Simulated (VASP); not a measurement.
Write the native input for VASP 6.6.1 that does the following.

| Item | Value |
| --- | --- |
| Task | single point |
| Functional | HSE06 |
| Potentials or basis | VASP PAW PBE potentials, release 64 (Se, W_sv, Te) |
| Cutoff | 400 eV |
| k mesh | 6 × 6 × 1 |
| Occupations | gaussian, width 0.04 eV |
| Spin | no spin polarisation |
| Dipole correction | yes |
| Grid for exact exchange (PRECFOCK) | Normal |
| Further INCAR settings | ALGO = Normal; EDIFF = 1e-06; NBANDS = 20 |
| Share of exact exchange | 0.25 |
| Screening parameter | 0.2079 1/Å |

The system is TeWSe, a slab with vacuum.

```
Se W Te
1.0
     3.30462    0.00000    0.00000
    -1.65231    2.86188    0.00000
     0.00000    0.00000   26.28000
Se W Te
1 1 1
Direct
  0.66667 0.33333 0.29619
  0.33333 0.66667 0.35874
  0.66667 0.33333 0.43062
```

The input as run:

POSCAR

```
TeWSe
1.0
    3.3046189621      0.0000000000      0.0000000000
   -1.6523094811      2.8618839710      0.0000000000
    0.0000000000      0.0000000000     26.2800000000
Se W Te
1 1 1
Direct
    0.6666666667      0.3333333333      0.2961924495
    0.3333333333      0.6666666667      0.3587390472
    0.6666666667      0.3333333333      0.4306226293
```

INCAR.step1

```
SYSTEM = TeWSe
PREC = Accurate ; ENCUT = 400
EDIFF = 1E-5 ; ISMEAR = 0
SIGMA = 0.04 ; LREAL = .False.
LASPH = .True. ; NELM = 120
ALGO = Normal ; ISIF = 2
LWAVE = .True. ; LCHARG = .False.
LDIPOL = .True. ; IDIPOL = 3
DIPOL = 0.5 0.5 0.362 ; NBANDS = 20
GGA = PE ; GGA_COMPAT = .False.
NELMDL = -8
```

INCAR.step2

```
SYSTEM = TeWSe
PREC = Accurate ; ENCUT = 400
EDIFF = 1E-6 ; ISMEAR = 0
SIGMA = 0.04 ; LREAL = .False.
LASPH = .True. ; NELM = 120
ALGO = Normal ; ISIF = 2
LWAVE = .False. ; LCHARG = .False.
LDIPOL = .True. ; IDIPOL = 3
DIPOL = 0.5 0.5 0.362 ; GGA = PE
LHFCALC = .True. ; HFSCREEN = 0.2079
PRECFOCK = Normal ; NBANDS = 20
ISTART = 1 ; GGA_COMPAT = .False.
```

KPOINTS

```
regular mesh
0
Gamma
  6 6 1
  0 0 0
```

Potentials or basis: VASP PAW PBE potentials, release 64 (Se, W_sv, Te).

Run with:

```console
$ cat potpaw_PBE.64/Se/POTCAR potpaw_PBE.64/W_sv/POTCAR potpaw_PBE.64/Te/POTCAR > POTCAR
$ cp INCAR.step1 INCAR
$ mpirun -np 1 vasp_std > vasp.out
$ cp INCAR.step2 INCAR
$ mpirun -np 1 vasp_std > vasp.out
```

Results of the run:

```yaml
Largest_force: 0.036 eV/Å
Band_gap_on_the_k_mesh: 1.93 eV (least direct gap 2.31 eV)
```

Caveat: the PAW data sets were made with another functional, which shifts forces and pressure a little; spin-orbit coupling is left out, which moves the levels of the heavy elements.

It took 20 min on 1 thread of Intel(R) Xeon(R) Platinum 8375C CPU @ 2.90GHz (Ice Lake) (shared host), peak memory 0.46 GiB.
